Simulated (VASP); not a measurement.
# Hf16HO32 (a cell with a defect) in VASP: single point with PBEsol

Aim: the single point of Hf16HO32 (a cell with a defect) with PBEsol.

All numbers are computed with VASP 6.6.1; they aren't measurements. Logs are shortened: lines on timing, memory, paths and dates and some standing lists are left out, and cuts for length are marked.

## Step 1: The cell of the first run

The cell holds a defect, 49 atoms: a = 10.192 Å, b = 10.353 Å, c = 5.271 Å, α = 90.00°, β = 99.61°, γ = 90.00°.

## Step 2: Single point, PBEsol, collinear spin

Contents of INCAR:

```
ALGO = Normal ; EDIFF = 1E-6
ENCUT = 520 ; GGA = PS
GGA_COMPAT = F ; ISIF = 2
ISMEAR = -1 ; ISPIN = 2
ISYM = 0 ; LASPH = T
LCHARG = F ; LMAXMIX = 4
LORBIT = 11 ; LREAL = Auto
LWAVE = F ; MAGMOM = 0 0 0 0 0.143 0 0 0 0 0 0 0 0 0 0 0 0 0 0.143 0 0.143 0 0 0 0.143 0 0 0 0 0 0 0 0.143 0 0 0 0 0 0 0 0 0 0 0 0.143 0 0 0 0.143
NBANDS = 210 ; NELM = 200
PREC = Accurate ; SIGMA = 0.05
```

Contents of KPOINTS:

```
Automatic mesh
0
Gamma
  1 1 1
  0.25 0.25 0.25
```

Contents of POSCAR:

```
Hf16HO32
1.0
   10.1920330000      0.0000000000     -0.0281220000
    0.0000000000     10.3530530000      0.0000000000
   -0.8653250000      0.0000000000      5.1991380000
Hf O H
16 32 1
Direct
    0.1369830000      0.0184440000      0.2074170000
    0.1418850000      0.5174220000      0.2090810000
    0.6370880000      0.0206210000      0.2044020000
    0.6512170000      0.5237440000      0.2014630000
    0.3541020000      0.2660430000      0.3046880000
    0.3608640000      0.7692180000      0.2886300000
    0.8623270000      0.2683140000      0.2902760000
    0.8632630000      0.7708690000      0.2895070000
    0.3584490000      0.4788890000      0.7731200000
    0.3613230000      0.9750350000      0.7911860000
    0.8638330000      0.4749040000      0.7888710000
    0.8591540000      0.9765720000      0.7891050000
    0.1382720000      0.2256160000      0.7151140000
    0.1368000000      0.7261890000      0.7083030000
    0.6376300000      0.2267480000      0.7033820000
    0.6385120000      0.7265440000      0.7016570000
    0.0351930000      0.1648570000      0.3423250000
    0.0361930000      0.6671640000      0.3379560000
    0.5334400000      0.1694100000      0.3345530000
    0.5354580000      0.6624420000      0.3355930000
    0.4696800000      0.4217540000      0.1635290000
    0.4643430000      0.9158900000      0.1572350000
    0.9635430000      0.4162370000      0.1590380000
    0.9630640000      0.9171990000      0.1569370000
    0.4616260000      0.3246110000      0.6672840000
    0.4644210000      0.8283390000      0.6554330000
    0.9614030000      0.3248210000      0.6629750000
    0.9632360000      0.8295190000      0.6579620000
    0.0336600000      0.0773140000      0.8410330000
    0.0383050000      0.5761510000      0.8389670000
    0.5355850000      0.0775920000      0.8354910000
    0.5380570000      0.5780490000      0.8351180000
    0.2088690000      0.3732660000      0.4909420000
    0.2236700000      0.8774860000      0.4786280000
    0.7237570000      0.3784340000      0.4753240000
    0.7224910000      0.8768170000      0.4751840000
    0.2752610000      0.1249850000      0.0223190000
    0.2800700000      0.6253470000      0.0170570000
    0.7754050000      0.1277850000      0.0164750000
    0.7808170000      0.6293190000      0.0116510000
    0.2756280000      0.1184580000      0.5223800000
    0.2736260000      0.6237740000      0.5185900000
    0.7746210000      0.1183460000      0.5158600000
    0.7794780000      0.6195290000      0.5144860000
    0.2277360000      0.3677770000      0.9862740000
    0.2234100000      0.8675140000      0.9794080000
    0.7230700000      0.3696880000      0.9754980000
    0.7221620000      0.8687320000      0.9768500000
    0.4205400000      0.4778870000      0.2792090000
```

Potentials or basis: VASP PAW PBE potentials, release 64 (Hf_pv, O, H).

Run with:

```sh
$ cat potpaw_PBE.64/Hf_pv/POTCAR potpaw_PBE.64/O/POTCAR potpaw_PBE.64/H/POTCAR > POTCAR
$ mpirun -np 1 vasp_std > vasp.out
```

OUTCAR:

```text
EDIFF = 1E-6
   ENCUT = 520
   GGA = PS
   ISIF = 2
   ISMEAR = -1
   ISPIN = 2
   ISYM = 0
   LASPH = T
   LORBIT = 11
   LREAL = Auto
   NELM = 200
   PREC = Accurate

 ion  position               nearest neighbor table
   1  0.137  0.018  0.207-  17 2.03  24 2.04  29 2.13  34 2.13  37 2.15  46 2.24  41 2.25  12 3.31
                            13 3.37   5 3.37   6 3.42  13 3.43  10 3.45  10 3.54   8 3.87
   2  0.142  0.517  0.209-  18 2.07  23 2.08  33 2.14  30 2.15  38 2.18  45 2.21  42 2.22  11 3.32
                             5 3.37  14 3.41   6 3.41  14 3.41   9 3.42   9 3.46
   3  0.637  0.021  0.204-  22 2.05  19 2.05  31 2.13  36 2.14  39 2.16  43 2.22  48 2.24  10 3.29
                            15 3.39  15 3.40   7 3.42  12 3.43   8 3.44  12 3.54
   4  0.651  0.524  0.201-  20 2.06  40 2.09  21 2.11  35 2.13  32 2.15  44 2.17  47 2.19   8 3.33
                            16 3.35  11 3.35  16 3.39   7 3.39   9 3.46  11 3.51
   5  0.354  0.266  0.305-  19 2.07  25 2.13  37 2.14  41 2.14  21 2.20  45 2.21  33 2.21  49 2.31
                            15 3.30   9 3.30  13 3.36   2 3.37   1 3.37  13 3.52   9 3.57
   6  0.361  0.769  0.289-  22 2.04  20 2.07  26 2.13  38 2.13  34 2.16  42 2.21  46 2.21  16 3.30
                            10 3.38  10 3.40   2 3.41   1 3.42  14 3.46  14 3.53
   7  0.862  0.268  0.290-  23 2.03  17 2.04  39 2.13  27 2.14  35 2.17  43 2.23  47 2.25  13 3.32
                            11 3.39   4 3.39  11 3.40   3 3.42  15 3.44  15 3.55
   8  0.863  0.771  0.290-  24 2.01  18 2.04  28 2.13  40 2.14  36 2.17  44 2.22  48 2.24  14 3.29
                             4 3.33  12 3.38  12 3.39  16 3.44   3 3.44  16 3.56   1 3.87
   9  0.358  0.479  0.773-  25 2.04  32 2.08  42 2.10  45 2.20  38 2.22  33 2.23  21 2.26   5 3.30
[... 32 lines left out ...]
  34  0.224  0.877  0.479-   1 2.13   6 2.16  10 2.22  14 2.25
  35  0.724  0.378  0.475-   4 2.13   7 2.17  11 2.23  15 2.24
  36  0.722  0.877  0.475-   3 2.14   8 2.17  16 2.22  12 2.23
  37  0.275  0.125  0.022-   5 2.14   1 2.15  13 2.21  10 2.24
  38  0.280  0.625  0.017-   6 2.13   2 2.18   9 2.22  14 2.25
[... 8 lines left out ...]
  47  0.723  0.370  0.975-  15 2.14  11 2.16   4 2.19   7 2.25
  48  0.722  0.869  0.977-  16 2.14  12 2.15   3 2.24   8 2.24
  49  0.421  0.478  0.279-  21 1.03   5 2.31

IMPORTANT INFORMATION: All symmetrisations will be switched off!
NOSYMM: (Re-)initialisation of all symmetry stuff for point group C_1.

----------------------------------------------------------------------------------------

                                     Primitive cell

  volume of cell :     548.3541

  direct lattice vectors                    reciprocal lattice vectors
    10.192033000  0.000000000 -0.028122000     0.098160931  0.000000000  0.016337537
     0.000000000 10.353053000  0.000000000     0.000000000  0.096589866  0.000000000
    -0.865325000  0.000000000  5.199138000     0.000530950  0.000000000  0.192427946

  length of vectors
    10.192071797 10.353053000  5.270656819     0.099511222  0.096589866  0.192428678

  position of ions in fractional coordinates (direct lattice)
     0.136983000  0.018444000  0.207417000
     0.141885000  0.517422000  0.209081000
     0.637088000  0.020621000  0.204402000
     0.651217000  0.523744000  0.201463000
     0.354102000  0.266043000  0.304688000
     0.360864000  0.769218000  0.288630000
[... 41 lines left out ...]
     0.722162000  0.868732000  0.976850000
     0.420540000  0.477887000  0.279209000

  ion indices of the primitive-cell ions
   primitive index   ion index
                 1           1
                 2           2
                 3           3
                 4           4
                 5           5
                 6           6
[... 41 lines left out ...]
                48          48
                49          49

----------------------------------------------------------------------------------------

 KPOINTS: Automatic mesh

Automatic generation of k-mesh.
 Grid dimensions read from file:
 generate k-points for:    1    1    1

 Generating k-lattice:

  Cartesian coordinates                     Fractional coordinates (reciprocal lattice)
     0.098160931  0.000000000  0.016337537     1.000000000  0.000000000  0.000000000
     0.000000000  0.096589866  0.000000000     0.000000000  1.000000000  0.000000000
     0.000530950  0.000000000  0.192427946     0.000000000  0.000000000  1.000000000

  Length of vectors
     0.099511222  0.096589866  0.192428678

  Shift w.r.t. Gamma in fractional coordinates (k-lattice)
     0.250000000  0.250000000  0.250000000

[... 18 lines left out ...]
   PREC   = accura    normal or accurate (medium, high low for compatibility)
   ISTART =      0    job   : 0-new  1-cont  2-samecut
   ICHARG =      2    charge: 1-file 2-atom 10-const
   ISPIN  =      2    spin polarized calculation?
   LNONCOLLINEAR =      F non collinear calculations
   LSORBIT =      F    spin-orbit coupling
   LASPH  =      T    aspherical Exc in radial PAW
   ENCUT  =  520.0 eV  38.22 Ry    6.18 a.u.  18.95 19.25  9.80*2*pi/ulx,y,z
   NELM   =    200;   NELMIN=  2; NELMDL= -5     # of ELM steps
   EDIFF  = 0.1E-05   stopping-criterion for ELM
   LREAL  =      T    real-space projection
   EDIFFG = 0.1E-04   stopping-criterion for IOM
   NSW    =      0    number of steps for IOM
   IBRION =     -1    ionic relax: 0-MD 1-quasi-New 2-CG
   NFREE  =      0    steps in history (QN), initial steepest desc. (CG)
   ISIF   =      2    stress and relaxation
   ISYM   =      0    0-nonsym 1-usesym 2-fastsym
   POTIM  = 0.5000    time-step for ionic-motion
   TEBEG  =    0.0;   TEEND  =   0.0 temperature during run
   PSTRESS=    0.0 pullay stress
   NELECT =     353.0000    total number of electrons
   NUPDOWN=      -1.0000    fix difference up-down
   EMIN   =  10.00;   EMAX   =-10.00  energy-range for DOS
   EFERMI =   0.00;   METHOD = LEGACY
   ISMEAR =    -1;   SIGMA  =   0.05  broadening in eV -4-tet -1-fermi 0-gaus
   EFERMI_NEDOS =   21; number of points for ismear=-14 and -15
   IALGO  =     38    algorithm
   IMIX   =      4    mixing-type and parameters
     AMIX     =   0.40;   BMIX     =  1.00
     AMIX_MAG =   1.60;   BMIX_MAG =  1.00
  volume/ion in A,a.u.               =      11.19        75.52
  Fermi-wavevector in a.u.,A,eV,Ry     =   1.413555  2.671232 27.186312  1.998138
  Thomas-Fermi vector in A             =   2.535188
   LORBIT       =     11    0 simple, 1 ext, 2 COOP (PROOUT), +10 PAW based schemes
   GGA     = PS    functional components
   LHFCALC =     F    Hartree Fock is set to
   AEXX    =    0.0000 exact exchange contribution
   IVDW    =     0    specifies the selected vdW correction
   LEPSILON=     F    determine dielectric tensor
   LRPA    =     F    only Hartree local field effects (RPA)
 spin polarized calculation
  energy-cutoff  :      520.00
  volume of cell :      548.35
 maximum number of plane-waves:     14757
 NGX is ok and might be reduce to    80
   NGX = 37   NGY = 39   NGZ = 19

 number of electron     353.0000010 magnetization       0.9812856

 Free energy of the ion-electron system (eV)
  ---------------------------------------------------
  ext. energy  EPLUGINS =         0.00000000
  ---------------------------------------------------
  free energy    TOTEN  =      -510.53124511 eV

  energy without entropy =     -510.52587657  energy(sigma->0) =     -510.52856084

 E-fermi :   6.8827     XC(G=0): -11.7767

 val. band max:        6.6507636617   @ k =   0.2500   0.2500   0.2500
 cond. band min:       7.1116338992   @ k =   0.2500   0.2500   0.2500
 fundamental gap:      0.4608702376
 Fermi energy:         6.8826590256

 spin component 1

 k-point     1 :       0.2500    0.2500    0.2500
  band No.  band energies     occupation
      1     -26.4111      1.00000
      2     -26.3723      1.00000
      3     -26.3600      1.00000
      4     -26.3486      1.00000
      5     -26.3287      1.00000
      6     -26.3084      1.00000
[... 371 lines left out ...]
    187       8.1434      0.00000
    188       8.2066      0.00000
 Fermi energy:         6.8826590256

 spin component 2

 k-point     1 :       0.2500    0.2500    0.2500
  band No.  band energies     occupation
      1     -26.4011      1.00000
      2     -26.3631      1.00000
      3     -26.3471      1.00000
      4     -26.3364      1.00000
      5     -26.3188      1.00000
      6     -26.2958      1.00000
[... 371 lines left out ...]
    187       8.1767      0.00000
    188       8.2517      0.00000
 [bands above 188 left out]

------------------------ aborting loop because EDIFF is reached ----------------------------------------

  FORCE on cell =-STRESS in cart. coord.  units (eV):
  Direction    XX          YY          ZZ          XY          YZ          ZX
  --------------------------------------------------------------------------------------
  -------------------------------------------------------------------------------------
  Total       -5.6220783     -6.3859085    -10.1893646      3.1043876     -1.7152482     -3.0320010
  in kB      -16.4265499    -18.6583038    -29.7712157      9.0703785     -5.0116003     -8.8588799
  external PRESSURE =     -21.6186898 kB  Pullay stress =       0.0000000 kB

 VOLUME and BASIS-vectors are now :
 -----------------------------------------------------------------------------
  energy-cutoff  :      520.00
  volume of cell :      548.35
      direct lattice vectors                 reciprocal lattice vectors
    10.192033000  0.000000000 -0.028122000     0.098160931  0.000000000  0.016337537
     0.000000000 10.353053000  0.000000000     0.000000000  0.096589866  0.000000000
    -0.865325000  0.000000000  5.199138000     0.000530950  0.000000000  0.192427946

 POSITION                                       TOTAL-FORCE (eV/Angst)
 -----------------------------------------------------------------------------------
      1.21665      0.19095      1.07454        -0.027690      0.016351     -0.048797
      1.26517      5.35690      1.08305        -0.051525      0.004640     -0.035423
      6.31635      0.21349      1.04480        -0.032895      0.001926     -0.042792
      6.46289      5.42235      1.02912        -0.033247     -0.004019     -0.042952
      3.34537      2.75436      1.57416         0.029094     -0.001057      0.063748
      3.42818      7.96375      1.49048         0.032690      0.024589      0.087833
[... 41 lines left out ...]
      6.51501      8.99403      5.05847         0.048896      0.012327     -0.020423
      4.04455      4.94759      1.43982        -0.065256      0.058838      0.069795
 -----------------------------------------------------------------------------------
    total drift:                                0.003852     -0.022325     -0.009032

  FREE ENERGIE OF THE ION-ELECTRON SYSTEM (eV)
  ---------------------------------------------------
  free  energy   TOTEN  =      -510.5312451050 eV

  energy  without entropy=     -510.5258765736  energy(sigma->0) =     -510.52856084

 total charge

# of ion       s       p       d       tot
------------------------------------------
    1        0.322   6.658   1.522   8.502
    2        0.310   6.628   1.520   8.458
    3        0.318   6.647   1.505   8.470
    4        0.322   6.665   1.538   8.525
    5        0.306   6.610   1.527   8.443
    6        0.319   6.651   1.507   8.476
[... 41 lines left out ...]
   48        1.553   3.524   0.000   5.076
   49        0.551   0.106   0.000   0.657
--------------------------------------------------
tot         55.417 219.472  24.292 299.182

 magnetization (x)

# of ion       s       p       d       tot
------------------------------------------
    1        0.000   0.000   0.003   0.004
    2        0.001   0.007   0.081   0.089
    3        0.000   0.001   0.004   0.005
    4        0.000   0.001   0.026   0.028
    5        0.002   0.007   0.129   0.138
    6        0.000   0.000   0.003   0.004
[... 41 lines left out ...]
   48        0.000   0.000   0.000   0.000
   49        0.008   0.011   0.000   0.020
--------------------------------------------------
tot          0.031   0.171   0.457   0.659
```

It took 34 min on 1 thread of Intel Xeon 8259CL, shared host; peak memory 0.93 GiB.

Results:

* Free energy: -510.5312 eV
* Pressure: -2.2 GPa
* Largest force: 0.115 eV/Å
* Band gap on the k mesh: 0.46 eV
* Net moment: 0.98 μB per cell
* Site moments: Hf +0.00, +0.09, +0.01, +0.03, +0.14, +0.15, +0.04, +0.02 (each value once); O -0.00, +0.00, +0.05, +0.01, +0.03, +0.02 (each value once); H +0.02 μB
* Valence electrons inside the program's atomic spheres: Hf 8.50, 8.46, 8.47, 8.53, 8.44, 8.48, 8.51, 8.45, 8.49 (each value once); O 5.09, 5.08, 5.15, 5.10, 5.07 (each value once); H 0.66

Forces on the atoms (eV/Å):
```
Hf  -0.028  0.016 -0.049
Hf  -0.052  0.005 -0.035
Hf  -0.033  0.002 -0.043
Hf  -0.033 -0.004 -0.043
Hf   0.029 -0.001  0.064
Hf   0.033  0.025  0.088
Hf   0.050  0.018  0.083
Hf   0.045  0.019  0.075
Hf   0.025  0.003  0.026
Hf   0.025 -0.007  0.051
Hf   0.031 -0.011  0.044
Hf   0.051  0.000  0.049
Hf  -0.040 -0.023 -0.094
Hf  -0.021 -0.012 -0.101
Hf  -0.038 -0.019 -0.064
Hf  -0.036 -0.018 -0.064
O   -0.004  0.002  0.034
O    0.006 -0.003  0.051
O    0.015 -0.010  0.045
O    0.002  0.006  0.046
O    0.057 -0.055 -0.084
O   -0.007 -0.007 -0.054
O   -0.001 -0.014 -0.047
O   -0.017 -0.016 -0.048
O   -0.008  0.000 -0.065
O   -0.002 -0.001 -0.054
O   -0.005  0.019 -0.044
O   -0.008 -0.005 -0.049
O    0.004  0.006  0.046
O    0.009  0.013  0.043
O    0.005  0.012  0.049
O    0.014  0.018  0.034
O    0.065  0.007  0.011
O    0.036  0.002  0.018
O    0.046  0.005  0.007
O    0.035  0.004  0.017
O   -0.047 -0.011  0.016
O   -0.044 -0.005  0.017
O   -0.049 -0.015  0.007
O   -0.054 -0.015  0.019
O   -0.005  0.008 -0.014
O   -0.038 -0.020 -0.017
O   -0.056 -0.008 -0.003
O   -0.046 -0.005 -0.020
O    0.027  0.005  0.017
O    0.029  0.004 -0.008
O    0.048  0.015 -0.006
O    0.049  0.012 -0.020
H   -0.065  0.059  0.070
```

Levels at points of the mesh, in eV from the valence-band top:
Spin up:
```csv
k point,band 174,band 175,band 176,band 177,band 178,band 179,band 180,band 181
"(0.25, 0.25, 0.25)",-4.09,-3.88,-3.75,0.00,0.74,0.85,0.95,1.02
```
Spin down:
```
           k point  band 173  band 174  band 175  band 176  band 177  band 178  band 179  band 180
(0.25, 0.25, 0.25)     -4.20     -4.09     -3.87     -3.75      0.46      0.79      0.87      0.99
```

Caveat: the k points lie up to 0.60 Å⁻¹ apart; the PAW data sets were made with another functional, which shifts forces and pressure a little; spin-orbit coupling is left out, which moves the levels of the heavy elements.
